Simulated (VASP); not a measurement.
# BAs in VASP: a series of runs

The runs below take BAs through single point, with PBE.

Program: VASP 6.6.1. These are calculated values, not measurements. Logs are shortened: lines on timing, memory, paths and dates and some standing lists are left out, and cuts for length are marked.

## Step 1: The cell of the first run

It takes space group I-4m2 (No. 119, tetragonal). Conventional cell: a = 3.281 Å, b = 3.281 Å, c = 4.850 Å, α = 90.00°, β = 90.00°, γ = 90.00°. Within 2.7 Å of B (site symmetry -4m2) lie 4 As at 2.04 Å. Within 2.7 Å of As (site symmetry -4m2) lie 4 B at 2.04 Å.

## Step 2: Single point, PBE (epitaxial xy strain -3.0%)

INCAR reads:

```
PREC = Accurate
ENCUT = 500
EDIFF = 1E-6
ISMEAR = 0
SIGMA = 0.01
LREAL = F
LASPH = T
NELM = 120
ALGO = Normal
ISIF = 2
LWAVE = F
LCHARG = F
GGA = PE
NBANDS = 11
GGA_COMPAT = F
```

KPOINTS reads:

```
Automatic mesh
0
Gamma
  6 6 6
```

POSCAR reads:

```
BAs
1.0
    0.0000000000      2.3201115792      2.4249743297
    2.3201115792      0.0000000000      2.4249743297
    2.3201115792      2.3201115792      0.0000000000
B As
1 1
Direct
    0.0000000000      0.0000000000      0.0000000000
    0.2500000000      0.2500000000      0.2500000000
```

Potentials or basis: VASP PAW PBE potentials, release 64 (B, As).

Command:

```console
cat potpaw_PBE.64/B/POTCAR potpaw_PBE.64/As/POTCAR > POTCAR
mpirun -np 1 vasp_std > vasp.out
```

OUTCAR:

```text
PREC = Accurate
   ENCUT = 500
   EDIFF = 1E-6
   ISMEAR = 0
   LREAL = F
   LASPH = T
   NELM = 120
   ISIF = 2
   GGA = PE

 ion  position               nearest neighbor table
   1  0.000  0.000  0.000-   2 2.04   2 2.04   2 2.04   2 2.04
   2  0.250  0.250  0.250-   1 2.04   1 2.04   1 2.04   1 2.04

  LATTYP: Found a body centered tetragonal cell.
 ALAT       =     3.2811332615
 C/A-ratio  =     1.4781321796

  Lattice vectors:

 A1 = (  -2.3201115792,   0.0000000000,   2.4249743297)
 A2 = (   2.3201115792,   0.0000000000,   2.4249743297)
 A3 = (   0.0000000000,   2.3201115792,  -2.4249743297)

Analysis of symmetry for initial positions (statically):
=====================================================================
 Subroutine PRICEL returns:
 Original cell was already a primitive cell.

 Routine SETGRP: Setting up the symmetry group for a
 body centered tetragonal supercell.

 Subroutine GETGRP returns: Found  8 space group operations
 (whereof  8 operations were pure point group operations)
 out of a pool of 16 trial point group operations.

The static configuration has the point symmetry D_2d.

Analysis of symmetry for dynamics (positions and initial velocities):
=====================================================================
 Subroutine PRICEL returns:
 Original cell was already a primitive cell.

 Routine SETGRP: Setting up the symmetry group for a
 body centered tetragonal supercell.

 Subroutine GETGRP returns: Found  8 space group operations
 (whereof  8 operations were pure point group operations)
 out of a pool of 16 trial point group operations.

The dynamic configuration has the point symmetry D_2d.

 Subroutine INISYM returns: Found  8 space group operations
 (whereof  8 operations are pure point group operations),
 and found     1 'primitive' translations

----------------------------------------------------------------------------------------

                                     Primitive cell

  volume of cell :      26.1069

  direct lattice vectors                    reciprocal lattice vectors
     0.000000000  2.320111579  2.424974330    -0.215506877  0.215506877  0.206187750
     2.320111579  0.000000000  2.424974330     0.215506877 -0.215506877  0.206187750
     2.320111579  2.320111579  0.000000000     0.215506877  0.215506877 -0.206187750

  length of vectors
     3.356101643  3.356101643  3.281133262     0.367967140  0.367967140  0.367967140

  position of ions in fractional coordinates (direct lattice)
     0.000000000  0.000000000  0.000000000
     0.250000000  0.250000000  0.250000000

  ion indices of the primitive-cell ions
   primitive index   ion index
                 1           1
                 2           2

----------------------------------------------------------------------------------------

 KPOINTS: Automatic mesh

Automatic generation of k-mesh.
 Grid dimensions read from file:
 generate k-points for:    6    6    6

 Generating k-lattice:

  Cartesian coordinates                     Fractional coordinates (reciprocal lattice)
    -0.035917813  0.035917813  0.034364625     0.166666667  0.000000000  0.000000000
     0.035917813 -0.035917813  0.034364625     0.000000000  0.166666667  0.000000000
     0.035917813  0.035917813 -0.034364625    -0.000000000 -0.000000000  0.166666667

  Length of vectors
     0.061327857  0.061327857  0.061327857

  Shift w.r.t. Gamma in fractional coordinates (k-lattice)
     0.000000000  0.000000000  0.000000000

 Subroutine IBZKPT returns following result:
 ===========================================

 Found     30 irreducible k-points:

 Following reciprocal coordinates:
            Coordinates               Weight
  0.000000  0.000000  0.000000      1.000000
  0.166667  0.000000  0.000000      8.000000
  0.333333 -0.000000  0.000000      8.000000
  0.500000 -0.000000  0.000000      4.000000
  0.166667  0.166667  0.000000      2.000000
  0.333333  0.166667  0.000000      8.000000
[... 16 lines left out ...]
  0.333333  0.000000  0.333333      4.000000
  0.500000  0.000000  0.333333     16.000000
 [... further k-points ...]
   k-points           NKPTS =     30   k-points in BZ     NKDIM =     30   number of bands    NBANDS=     11
   number of dos      NEDOS =    301   number of ions     NIONS =      2
   total plane-waves  NPLWV =  13824
   dimension x,y,z NGX =    24 NGY =   24 NGZ =   24
   dimension x,y,z NGXF=    48 NGYF=   48 NGZF=   48
   ions per type =               1   1
   NGX,Y,Z   is equivalent  to a cutoff of  11.89, 11.89, 12.16 a.u.
   NGXF,Y,Z  is equivalent  to a cutoff of  23.78, 23.78, 24.32 a.u.
 SYSTEM =  unknown system
   PREC   = accura    normal or accurate (medium, high low for compatibility)
   ISTART =      0    job   : 0-new  1-cont  2-samecut
   ICHARG =      2    charge: 1-file 2-atom 10-const
   ISPIN  =      1    spin polarized calculation?
   LNONCOLLINEAR =      F non collinear calculations
   LSORBIT =      F    spin-orbit coupling
   LASPH  =      T    aspherical Exc in radial PAW
   ENCUT  =  500.0 eV  36.75 Ry    6.06 a.u.   6.12  6.12  5.98*2*pi/ulx,y,z
   NELM   =    120;   NELMIN=  2; NELMDL= -5     # of ELM steps
   EDIFF  = 0.1E-05   stopping-criterion for ELM
   LREAL  =      F    real-space projection
   EDIFFG = 0.1E-04   stopping-criterion for IOM
   NSW    =      0    number of steps for IOM
   IBRION =     -1    ionic relax: 0-MD 1-quasi-New 2-CG
   NFREE  =      0    steps in history (QN), initial steepest desc. (CG)
   ISIF   =      2    stress and relaxation
   ISYM   =      2    0-nonsym 1-usesym 2-fastsym
   POTIM  = 0.5000    time-step for ionic-motion
   TEBEG  =    0.0;   TEEND  =   0.0 temperature during run
   PSTRESS=    0.0 pullay stress
   NELECT =       8.0000    total number of electrons
   NUPDOWN=      -1.0000    fix difference up-down
   EMIN   =  10.00;   EMAX   =-10.00  energy-range for DOS
   EFERMI =   0.00;   METHOD = LEGACY
   ISMEAR =     0;   SIGMA  =   0.01  broadening in eV -4-tet -1-fermi 0-gaus
   EFERMI_NEDOS =   21; number of points for ismear=-14 and -15
   IALGO  =     38    algorithm
   IMIX   =      4    mixing-type and parameters
     AMIX     =   0.40;   BMIX     =  1.00
     AMIX_MAG =   1.60;   BMIX_MAG =  1.00
  volume/ion in A,a.u.               =      13.05        88.09
  Fermi-wavevector in a.u.,A,eV,Ry     =   1.103705  2.085701 16.574152  1.218166
  Thomas-Fermi vector in A             =   2.240168
   LORBIT       =      0    0 simple, 1 ext, 2 COOP (PROOUT), +10 PAW based schemes
   GGA     = PE    functional components
   LHFCALC =     F    Hartree Fock is set to
   AEXX    =    0.0000 exact exchange contribution
   IVDW    =     0    specifies the selected vdW correction
   LEPSILON=     F    determine dielectric tensor
   LRPA    =     F    only Hartree local field effects (RPA)
 non-spin polarized calculation
 Gauss-broadening in eV      SIGMA  =   0.01
  energy-cutoff  :      500.00
  volume of cell :       26.11
 maximum number of plane-waves:       676
   NGX = 13   NGY = 13   NGZ = 11

 number of electron       8.0000001 magnetization

 Free energy of the ion-electron system (eV)
  ---------------------------------------------------
  ext. energy  EPLUGINS =         0.00000000
  ---------------------------------------------------
  free energy    TOTEN  =       -11.31514739 eV

  energy without entropy =      -11.31514739  energy(sigma->0) =      -11.31514739

 E-fermi :   6.8844     XC(G=0): -10.7705

 val. band max:        6.7712030194   @ k =   0.0000   0.0000   0.0000
 cond. band min:       7.6687438765   @ k =   0.3333   0.0000   0.3333
 fundamental gap:      0.8975408571
 Fermi energy:         6.8844073340

 k-point     1 :       0.0000    0.0000    0.0000
  band No.  band energies     occupation
      1      -9.1854      2.00000
      2       6.3082      2.00000
      3       6.7712      2.00000
      4       6.7712      2.00000
      5       9.8640      0.00000
      6       9.8640      0.00000
      7      10.1474      0.00000
      8      11.8305      0.00000
      9      16.4222      0.00000
     10      19.0276      0.00000
     11      20.2086      0.00000

 k-point     2 :       0.1667    0.0000    0.0000
  band No.  band energies     occupation
      1      -8.7136      2.00000
      2       3.5812      2.00000
      3       5.7237      2.00000
      4       6.0911      2.00000
      5      10.0270      0.00000
      6      10.8314      0.00000
      7      10.9880      0.00000
      8      13.6455      0.00000
      9      17.4711      0.00000
     10      18.0426      0.00000
     11      18.3673      0.00000

 k-point     3 :       0.3333   -0.0000    0.0000
  band No.  band energies     occupation
      1      -7.3865      2.00000
      2      -0.3329      2.00000
      3       4.7866      2.00000
      4       5.2904      2.00000
      5       9.6061      0.00000
      6      11.4918      0.00000
      7      11.6542      0.00000
      8      15.4939      0.00000
      9      18.1898      0.00000
     10      18.7874      0.00000
     11      19.1136      0.00000

 k-point     4 :       0.5000   -0.0000    0.0000
  band No.  band energies     occupation
      1      -6.1497      2.00000
      2      -2.4932      2.00000
      3       4.4403      2.00000
      4       5.0044      2.00000
      5       9.4191      0.00000
      6      11.3991      0.00000
      7      11.6437      0.00000
      8      15.5832      0.00000
      9      19.5789      0.00000
     10      21.2738      0.00000
     11      21.8333      0.00000
[... 239 lines left out ...]
 k-point    22 :      -0.3333    0.5000    0.1667
  band No.  band energies     occupation
      1      -4.7942      2.00000
      2      -1.9797      2.00000
      3       1.3875      2.00000
      4       1.5427      2.00000
      5      10.8206      0.00000
      6      11.1944      0.00000
      7      15.5934      0.00000
      8      15.7163      0.00000
      9      19.0217      0.00000
     10      22.5443      0.00000
     11      22.6757      0.00000

 k-point    23 :       0.3333    0.0000    0.3333
  band No.  band energies     occupation
      1      -6.6730      2.00000
      2       0.7427      2.00000
      3       2.8229      2.00000
      4       2.9365      2.00000
      5       7.6687      0.00000
      6       9.6567      0.00000
      7      15.4779      0.00000
      8      16.6043      0.00000
      9      18.5741      0.00000
     10      22.0580      0.00000
     11      23.2592      0.00000

 k-point    24 :       0.5000    0.0000    0.3333
  band No.  band energies     occupation
      1      -5.2933      2.00000
      2      -1.1854      2.00000
      3       1.3512      2.00000
      4       2.6537      2.00000
      5       8.2440      0.00000
      6      10.3232      0.00000
      7      15.8239      0.00000
      8      16.8889      0.00000
      9      19.3156      0.00000
     10      22.4750      0.00000
     11      23.4951      0.00000

 [... further k-points ...]

------------------------ aborting loop because EDIFF is reached ----------------------------------------

  FORCE on cell =-STRESS in cart. coord.  units (eV):
  Direction    XX          YY          ZZ          XY          YZ          ZX
  --------------------------------------------------------------------------------------
  -------------------------------------------------------------------------------------
  Total        2.2208325      2.2208325      0.5870615      0.0000000      0.0000000      0.0000000
  in kB      136.2923595    136.2923595     36.0279306      0.0000000      0.0000000      0.0000000
  external PRESSURE =     102.8708832 kB  Pullay stress =       0.0000000 kB

 VOLUME and BASIS-vectors are now :
 -----------------------------------------------------------------------------
  energy-cutoff  :      500.00
  volume of cell :       26.11
      direct lattice vectors                 reciprocal lattice vectors
     0.000000000  2.320111579  2.424974330    -0.215506877  0.215506877  0.206187750
     2.320111579  0.000000000  2.424974330     0.215506877 -0.215506877  0.206187750
     2.320111579  2.320111579  0.000000000     0.215506877  0.215506877 -0.206187750

 POSITION                                       TOTAL-FORCE (eV/Angst)
 -----------------------------------------------------------------------------------
      0.00000      0.00000      0.00000        -0.000000     -0.000000      0.000000
      1.16006      1.16006      1.21249         0.000000      0.000000     -0.000000
 -----------------------------------------------------------------------------------
    total drift:                               -0.000000     -0.000000      0.000001

  FREE ENERGIE OF THE ION-ELECTRON SYSTEM (eV)
  ---------------------------------------------------
  free  energy   TOTEN  =       -11.3151473917 eV

  energy  without entropy=      -11.3151473917  energy(sigma->0) =      -11.31514739
```

Run time: 4.4 s. Hardware: 1 thread of AMD EPYC 9R45 (Zen 5), shared host; peak memory 0.11 GiB.

Results:

```yaml
Free_energy: -11.3151 eV
Pressure: 10.3 GPa
Band_gap_on_the_k_mesh: 0.90 eV, indirect (least direct gap 3.09 eV)
```

Levels at points of the mesh, in eV from the valence-band top:
```
           k point  band 1  band 2  band 3  band 4  band 5  band 6  band 7  band 8  band 9
(0.00, 0.00, 0.00)  -15.96   -0.46    0.00    0.00    3.09    3.09    3.38    5.06    9.65
(0.50, 0.00, 0.00)  -12.92   -9.26   -2.33   -1.77    2.65    4.63    4.87    8.81   12.81
(0.50, 0.50, 0.00)  -11.80   -9.17   -4.12   -4.12    1.56    1.64   11.59   11.59   12.77
(0.50, 0.00, 0.50)  -11.41   -8.80   -4.60   -4.51    1.05    1.05   11.20   11.91   13.17
```

Caveat: the cell differs from its parent crystal (epitaxial xy strain -3.0%). A k mesh can miss the band edges.

## Step 3: Single point, PBE (epitaxial xy strain +2.5%)

INCAR reads:

```
PREC = Accurate
ENCUT = 500
EDIFF = 1E-6
ISMEAR = 0
SIGMA = 0.01
LREAL = False
LASPH = True
NELM = 120
ALGO = Normal
ISIF = 2
LWAVE = False
LCHARG = False
GGA = PE
NBANDS = 11
GGA_COMPAT = False
```

KPOINTS is that of step 2.

POSCAR reads:

```
BAs
1.0
    0.0000000000      2.4516642976      2.3643689670
    2.4516642976      0.0000000000      2.3643689670
    2.4516642976      2.4516642976      0.0000000000
B As
1 1
Direct
    0.0000000000      0.0000000000      0.0000000000
    0.2500000000      0.2500000000      0.2500000000
```

Potentials or basis: VASP PAW PBE potentials, release 64 (B, As).

Command:

```console
cat potpaw_PBE.64/B/POTCAR potpaw_PBE.64/As/POTCAR > POTCAR
mpirun -np 1 vasp_std > vasp.out
```

OUTCAR:

```text
PREC = Accurate
   ENCUT = 500
   EDIFF = 1E-6
   ISMEAR = 0
   LREAL = False
   LASPH = True
   NELM = 120
   ISIF = 2
   GGA = PE

 ion  position               nearest neighbor table
   1  0.000  0.000  0.000-   2 2.10   2 2.10   2 2.10   2 2.10
   2  0.250  0.250  0.250-   1 2.10   1 2.10   1 2.10   1 2.10

  LATTYP: Found a body centered tetragonal cell.
 ALAT       =     3.4671769001
 C/A-ratio  =     1.3638582831

  Lattice vectors:

 A1 = (   0.0000000000,  -2.4516642976,  -2.3643689670)
 A2 = (   0.0000000000,   2.4516642976,  -2.3643689670)
 A3 = (   2.4516642976,   0.0000000000,   2.3643689670)

Analysis of symmetry for initial positions (statically):
=====================================================================
 Subroutine PRICEL returns:
 Original cell was already a primitive cell.

 Routine SETGRP: Setting up the symmetry group for a
 body centered tetragonal supercell.

 Subroutine GETGRP returns: Found  8 space group operations
 (whereof  8 operations were pure point group operations)
 out of a pool of 16 trial point group operations.

The static configuration has the point symmetry D_2d.

[... 173 lines left out ...]
      4       5.8964      2.00000
      5       8.7516      0.00000
      6       8.9859      0.00000
      7       8.9859      0.00000
      8       9.8219      0.00000
      9      15.0661      0.00000
     10      17.9822      0.00000
     11      18.8578      0.00000
[... 309 lines left out ...]
 k-point    24 :       0.5000    0.0000    0.3333
  band No.  band energies     occupation
      1      -5.9622      2.00000
      2      -1.9201      2.00000
      3       0.9207      2.00000
      4       2.2844      2.00000
      5       7.6806      0.00000
      6       9.6675      0.00000
      7      14.4193      0.00000
      8      15.1871      0.00000
      9      17.4992      0.00000
     10      20.9492      0.00000
     11      21.3308      0.00000

 [... further k-points ...]

------------------------ aborting loop because EDIFF is reached ----------------------------------------

  FORCE on cell =-STRESS in cart. coord.  units (eV):
  Direction    XX          YY          ZZ          XY          YZ          ZX
  --------------------------------------------------------------------------------------
  -------------------------------------------------------------------------------------
  Total       -0.7903088     -0.7903088      0.4113305      0.0000000     -0.0000000      0.0000000
  in kB      -44.5492253    -44.5492253     23.1864516      0.0000000     -0.0000000      0.0000000
  external PRESSURE =     -21.9706663 kB  Pullay stress =       0.0000000 kB

 VOLUME and BASIS-vectors are now :
 -----------------------------------------------------------------------------
  energy-cutoff  :      500.00
  volume of cell :       28.42
      direct lattice vectors                 reciprocal lattice vectors
     0.000000000  2.451664298  2.364368967    -0.203943093  0.203943093  0.211472916
     2.451664298  0.000000000  2.364368967     0.203943093 -0.203943093  0.211472916
     2.451664298  2.451664298  0.000000000     0.203943093  0.203943093 -0.211472916

 POSITION                                       TOTAL-FORCE (eV/Angst)
 -----------------------------------------------------------------------------------
      0.00000      0.00000      0.00000         0.000000      0.000000      0.000000
      1.22583      1.22583      1.18218        -0.000000     -0.000000     -0.000000
 -----------------------------------------------------------------------------------
    total drift:                               -0.000000     -0.000000     -0.000000

  FREE ENERGIE OF THE ION-ELECTRON SYSTEM (eV)
  ---------------------------------------------------
  free  energy   TOTEN  =       -11.3767817146 eV

  energy  without entropy=      -11.3767817146  energy(sigma->0) =      -11.37678171
```

Wall time 6.4 s (1 thread of AMD EPYC 9R45 (Zen 5), shared host); peak memory 0.12 GiB.

Results:

```
Free energy            : -11.3768 eV
Pressure               : -2.2 GPa
Band gap on the k mesh : 0.79 eV, indirect (least direct gap 2.86 eV)
```

Levels at points of the mesh, in eV from the valence-band top:
| k point | band 1 | band 2 | band 3 | band 4 | band 5 | band 6 | band 7 | band 8 | band 9 |
| --- | --- | --- | --- | --- | --- | --- | --- | --- | --- |
| (0.00, 0.00, 0.00) | -15.24 | -0.33 | -0.33 | 0.00 | 2.86 | 3.09 | 3.09 | 3.93 | 9.17 |
| (0.50, 0.00, 0.00) | -12.52 | -8.71 | -2.17 | -1.77 | 2.17 | 4.37 | 4.71 | 8.57 | 12.15 |
| (0.50, 0.50, 0.00) | -11.09 | -8.33 | -4.34 | -4.34 | 0.97 | 0.99 | 10.77 | 10.77 | 12.49 |
| (0.50, 0.00, 0.50) | -11.36 | -8.61 | -4.04 | -3.98 | 1.40 | 1.41 | 10.46 | 10.91 | 12.12 |

Caveat: the cell differs from its parent crystal (epitaxial xy strain +2.5%).

(Part 1 of 2 ends here.)
